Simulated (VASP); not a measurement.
Mg: single point with PBEsol+D4

System: Mg, a slab with vacuum.

```
CELL_PARAMETERS angstrom
3.24991 0.00000 0.00000
-1.62496 2.81451 0.00000
0.00000 0.00000 33.39673
ATOMIC_POSITIONS crystal
Mg 0.66667 0.33333 0.32937
Mg 0.33333 0.66667 0.40604
Mg 0.66667 0.33333 0.48108
```

```json
{
  "Program": "VASP 6.6.1",
  "Task": "single point",
  "Functional": "PBEsol",
  "Dispersion": "D4",
  "Potentials or basis": "VASP PAW PBE potentials, release 64 (Mg)",
  "Cutoff": "520 eV",
  "k mesh": "12 × 12 × 1",
  "Occupations": "methfessel-paxton, width 0.1 eV",
  "Spin": "no spin polarisation",
  "Dipole correction": "yes",
  "Further INCAR settings": "ALGO = Normal; EDIFF = 1e-06; NBANDS = 10; NELMDL = -8"
}
```

| Property | Result |
| --- | --- |
| Largest force | 0.195 eV/Å |
| Band gap on the k mesh | zero (bands 3 and 4 overlap by 1.11 eV) |
| Dispersion energy per atom | -0.061 eV |
| Work function of the upper face | 3.92 eV |
| Work function of the lower face | 3.92 eV |

Forces on the atoms (eV/Å):
```
Mg   0.000  0.000 -0.128
Mg   0.000  0.000 -0.067
Mg   0.000  0.000  0.195
```

Levels at points of the mesh, in eV from the Fermi level:
```tsv
k point	band 1	band 2	band 3	band 4	band 5	band 6
(0.00, 0.00, 0.00)	-6.25	-4.90	-2.75	-0.57	2.01	3.41
(0.50, 0.00, 0.00)	-1.67	-1.58	-0.57	0.00	1.76	2.00
```

Wall time 86 s on 1 thread of Intel Xeon 8481C, on a shared host, peak memory 0.36 GiB.

Caveat: the PAW data sets were made with another functional, which shifts forces and pressure a little.
